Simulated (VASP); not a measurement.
CuAu, 2 atoms in the cell. The structure is trigonal, space group R-3m (No. 166). The conventional cell has a = 2.886 Å, b = 2.886 Å, c = 12.769 Å, α = 90.00°, β = 90.00°, γ = 120.00°. Au (site symmetry -3m) has 6 Cu at 2.70 Å and 6 Au at 2.89 Å within 3.6 Å. Within 3.6 Å of Cu (site symmetry -3m) lie 6 Au at 2.70 Å and 6 Cu at 2.89 Å. 

```yaml
Program: VASP 6.6.1
Task: relaxation of cell and atoms
Functional: BLYP
Potentials_or_basis: VASP PAW PBE potentials, release 64 (Au, Cu)
Cutoff: 600 eV
k_mesh: 11 × 11 × 11
Occupations: fermi-dirac, width 0.05 eV
Spin: no spin polarisation
Dipole_correction: no
Further_INCAR_settings: ALGO = Fast; EDIFF = 1e-06; IBRION = 2; EDIFFG = -0.01; NSW = 60; ISIF = 3
```

Potentials or basis: VASP PAW PBE potentials, release 64 (Au, Cu).

Run with:

```bash
$ cat potpaw_PBE.64/Au/POTCAR potpaw_PBE.64/Cu/POTCAR > POTCAR
$ mpirun -np 1 vasp_std > vasp.out
```

Hardware: 1 thread of Intel(R) Xeon(R) Platinum 8259CL CPU @ 2.50GHz (Skylake/Cascade Lake), on a shared host.

Problem. Estimate the wall time of this run.

Solution. It took 47 min on 1 thread of Intel(R) Xeon(R) Platinum 8259CL CPU @ 2.50GHz (Skylake/Cascade Lake), with other jobs on the host, peak memory 0.36 GiB. Counts: scf iterations 208, k points 146, ion steps 29.
